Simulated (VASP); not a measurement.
Gd: single point with PBE+U

The system is Gd.

```
CELL_PARAMETERS angstrom
3.63600 0.00000 0.00000
-1.81800 3.14887 0.00000
0.00000 0.00000 5.78260
ATOMIC_POSITIONS crystal
Gd 0.33333 0.66667 0.25000
Gd 0.66667 0.33333 0.75000
```

```
Program             : VASP 6.6.1
Task                : single point
Functional          : PBE
Potentials or basis : VASP PAW PBE potentials, release 64 (Gd)
Cutoff              : 600 eV
k mesh              : 6 × 6 × 4
Occupations         : gaussian, width 0.1 eV
Spin                : collinear spin, ferromagnetic start
Starting moments    : [7.0, 7.0] μB
Hubbard terms       : Gd f U = 6.0 eV
```

```yaml
Pressure: 0.9 GPa
Net_moment: 15.60 μB per cell
Site_moments: Gd +7.12 μB
Valence_electrons_inside_the_program's_atomic_spheres: Gd 15.18
```

Stress tensor (GPa, compression positive):
```
0.72 0.00 0.00
0.00 0.72 0.00
0.00 0.00 1.34
```

Levels at points of the mesh, in eV from the Fermi level:
Spin up:
```csv
k point,band 23,band 24,band 25,band 26,band 27,band 28,band 29
"(0.00, 0.00, 0.00)",-5.23,-2.66,0.88,1.16,1.16,1.33,1.77
"(0.50, 0.00, 0.00)",-2.34,-1.90,-1.44,-0.27,0.91,0.92,1.62
"(0.00, 0.00, 0.50)",-3.74,-3.74,0.29,0.29,1.08,1.08,1.08
"(0.50, 0.00, 0.50)",-2.32,-2.32,-0.65,-0.65,1.29,1.29,2.38
```
Spin down:
```tsv
k point	band 6	band 7	band 8	band 9	band 10	band 11	band 12	band 13	band 14	band 15
(0.00, 0.00, 0.00)	-20.12	-20.12	-20.11	-4.27	-1.51	1.74	2.19	2.19	2.31	2.75
(0.50, 0.00, 0.00)	-20.43	-20.33	-20.22	-1.13	-1.00	-0.65	0.86	1.93	1.93	2.59
(0.00, 0.00, 0.50)	-20.19	-20.19	-20.19	-2.72	-2.72	1.34	1.34	2.18	2.18	2.18
(0.50, 0.00, 0.50)	-20.33	-20.32	-20.32	-1.44	-1.44	0.53	0.53	2.10	2.10	2.84
```

Eigenvalues of the final occupation matrices:
```
    site  spin  trace                         eigenvalues
site 1 f     1   6.93  0.99 0.99 0.99 0.99 0.99 0.99 0.99
site 1 f     2   0.00  0.00 0.00 0.00 0.00 0.00 0.00 0.00
site 2 f     1   6.93  0.99 0.99 0.99 0.99 0.99 0.99 0.99
site 2 f     2   0.00  0.00 0.00 0.00 0.00 0.00 0.00 0.00
```

Wall time 3.8 min on 1 thread of Intel Xeon 8481C, with other jobs on the host, peak memory 0.27 GiB.

Caveat: spin-orbit coupling is left out, which moves the levels of the heavy elements. The state reached can hang on the start; a lower one may exist.
